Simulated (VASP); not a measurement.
The system is KCl.

```
CELL_PARAMETERS angstrom
0.00000 3.19074 3.19074
3.19074 0.00000 3.19074
3.19074 3.19074 0.00000
ATOMIC_POSITIONS crystal
K 0.00000 0.00000 0.00000
Cl 0.50000 0.50000 0.50000
```

Base run:

```yaml
Program: VASP 6.6.1
Functional: PBE
Dispersion: D3(BJ)
Potentials_or_basis: VASP PAW PBE potentials, release 64 (K_sv, Cl)
Cutoff: 500 eV
k_mesh: 10 × 10 × 10
Occupations: gaussian, width 0.05 eV
Spin: no spin polarisation
```

Its results: band gap on the k mesh 5.04 eV; pressure -0.9 GPa.

The run is repeated on the same cell with these changes: dispersion from D3(BJ) to none; k mesh from 10 × 10 × 10 to 15 × 15 × 15. What comes out?

Band gap on the k mesh 5.04 eV; pressure 0.0 GPa.

Several settings changed at once.

Caveats: an odd mesh through Γ misses points on the zone boundary, where band edges can lie (at least some runs).

Wall times with 2 atoms in the input: PBE+D3(BJ) single point, 34 s; PBE single point, 92 s. They ran on one MPI rank of Intel Xeon 8481C. Each time covers all that its run computed. The hosts were shared with other jobs, which can slow a run.
